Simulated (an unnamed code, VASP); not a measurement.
## Two plane-wave programs on Zn2H10C8O11

The input INCAR:

```
ALGO = Normal
EDIFF = 1E-6
ENCUT = 520
GGA = PE
ISIF = 2
ISMEAR = 0
IVDW = 12
LASPH = T
LCHARG = F
LREAL = Auto
LWAVE = F
NBANDS = 87
NELM = 60
PREC = Accurate
SIGMA = 0.02
```

File KPOINTS:

```
k-points
0
Gamma
  6 2 2
```

File POSCAR:

```
Zn2H10C8O11
1.0
    3.4123460192      0.0000000000      0.0085482859
    0.0000000000     10.3100336297      0.0000000000
   -0.8328928340      0.0000000000      8.8129524492
Zn H C O
2 10 8 11
Direct
    0.0000000000      0.5000000000      0.0000000000
    0.0000000000      0.0000000000      0.5000000000
    0.1676413899      0.6285874595      0.5645108718
    0.8323586101      0.1285874595      0.9354891282
    0.8323586101      0.3714125405      0.4354891282
    0.1676413899      0.8714125405      0.0645108718
    0.5359487042      0.1760881140      0.3923688755
    0.5359487042      0.3239118860      0.8923688755
    0.4640512958      0.8239118860      0.6076311245
    0.5584615035      0.2091332439      0.5765279596
    0.5584615035      0.2908667561      0.0765279596
    0.4415384965      0.7908667561      0.4234720404
    0.1595775083      0.5805647088      0.3192087841
    0.8404224917      0.0805647088      0.1807912159
    0.8404224917      0.4194352912      0.6807912159
    0.1595775083      0.9194352912      0.8192087841
    0.0845894053      0.5550497604      0.4792406793
    0.9154105947      0.0550497604      0.0207593207
    0.9154105947      0.4449502396      0.5207593207
    0.0845894053      0.9449502396      0.9792406793
    0.3316701205      0.6855616224      0.2881752315
    0.6683298795      0.1855616224      0.2118247685
    0.6683298795      0.3144383776      0.7118247685
    0.3316701205      0.8144383776      0.7881752315
    0.0467876418      0.4932718381      0.2233888448
    0.9532123582      0.9932718381      0.2766111552
    0.9532123582      0.5067281619      0.7766111552
    0.0467876418      0.0067281619      0.7233888448
    0.5067394046      0.1396881334      0.4960312632
    0.5067394046      0.3603118666      0.9960312632
    0.4932605954      0.8603118666      0.5039687368
```

Input for the unnamed code:

```yaml
crystal:
  lattice:
    - [3.4123460192, 0.0, 0.0085482859]
    - [0.0, 10.3100336297, 0.0]
    - [-0.832892834, 0.0, 8.8129524492]
  atoms:
    - { symbol: Zn, position: [0.0, 0.5, 0.0] }
    - { symbol: Zn, position: [0.0, 0.0, 0.5] }
    - { symbol: H, position: [0.1676413899, 0.6285874595, 0.5645108718] }
    - { symbol: H, position: [0.8323586101, 0.1285874595, 0.9354891282] }
    - { symbol: H, position: [0.8323586101, 0.3714125405, 0.4354891282] }
    - { symbol: H, position: [0.1676413899, 0.8714125405, 0.0645108718] }
    - { symbol: H, position: [0.5359487042, 0.176088114, 0.3923688755] }
    - { symbol: H, position: [0.5359487042, 0.323911886, 0.8923688755] }
    - { symbol: H, position: [0.4640512958, 0.823911886, 0.6076311245] }
    - { symbol: H, position: [0.5584615035, 0.2091332439, 0.5765279596] }
    - { symbol: H, position: [0.5584615035, 0.2908667561, 0.0765279596] }
    - { symbol: H, position: [0.4415384965, 0.7908667561, 0.4234720404] }
    - { symbol: C, position: [0.1595775083, 0.5805647088, 0.3192087841] }
    - { symbol: C, position: [0.8404224917, 0.0805647088, 0.1807912159] }
    - { symbol: C, position: [0.8404224917, 0.4194352912, 0.6807912159] }
    - { symbol: C, position: [0.1595775083, 0.9194352912, 0.8192087841] }
    - { symbol: C, position: [0.0845894053, 0.5550497604, 0.4792406793] }
    - { symbol: C, position: [0.9154105947, 0.0550497604, 0.0207593207] }
    - { symbol: C, position: [0.9154105947, 0.4449502396, 0.5207593207] }
    - { symbol: C, position: [0.0845894053, 0.9449502396, 0.9792406793] }
    - { symbol: O, position: [0.3316701205, 0.6855616224, 0.2881752315] }
    - { symbol: O, position: [0.6683298795, 0.1855616224, 0.2118247685] }
    - { symbol: O, position: [0.6683298795, 0.3144383776, 0.7118247685] }
    - { symbol: O, position: [0.3316701205, 0.8144383776, 0.7881752315] }
    - { symbol: O, position: [0.0467876418, 0.4932718381, 0.2233888448] }
    - { symbol: O, position: [0.9532123582, 0.9932718381, 0.2766111552] }
    - { symbol: O, position: [0.9532123582, 0.5067281619, 0.7766111552] }
    - { symbol: O, position: [0.0467876418, 0.0067281619, 0.7233888448] }
    - { symbol: O, position: [0.5067394046, 0.1396881334, 0.4960312632] }
    - { symbol: O, position: [0.5067394046, 0.3603118666, 0.9960312632] }
    - { symbol: O, position: [0.4932605954, 0.8603118666, 0.5039687368] }
basis:
  ecutwfc: 420
kpoints:
  mp_grid: { grid: [6, 2, 2] }
hamiltonian:
  xc: pbe
  dispersion: d3bj
scf:
  occupations: { method: gaussian, width: 0.02 }
output:
  forces: true
  stress: true
  eigenvalues: true
```

Alike in both runs: task single point; functional PBE; dispersion D3(BJ); k mesh 6 × 2 × 2; occupations gaussian, width 0.02 eV; no spin polarisation.

|  | VASP | unnamed code |
| --- | --- | --- |
| version | VASP 6.6.1 | unnamed code |
| potentials or method | VASP PAW PBE potentials, release 64 (Zn, H, C, O) | scalar-relativistic, plane waves, PAW |
| plane-wave cutoff (eV) | 520 | 420 |
| valence electrons in the cell | 132 | 132 |

```tsv
	VASP	unnamed code	unnamed code less VASP
gap on the k mesh at the Fermi level (eV)	1.98	2.00	+0.014
least direct gap on the mesh (eV)	1.98	2.00	+0.014
pressure (GPa)	-0.5	-1.0	-0.52
traceless stress, the component that is largest in VASP (GPa)	-1.42	-1.51	-0.091
rms of the force components (eV/Å)	0.465	0.452	-0.0130
```

Atom by atom the forces differ by 0.101 eV/Å (rms over components).

Cost of the runs:

- unnamed code: 5.9 s of wall time on 8 threads of an Arm Neoverse V2, started by `dft run input.yaml --threads 8 --pin off --max-ram 16384MiB --backend cpu --events-out ev --progress --plain --runs-dir out`.

Each run was timed once on a shared host, so it is rough. A time includes anything else that the run computed. The unnamed code was a development build.
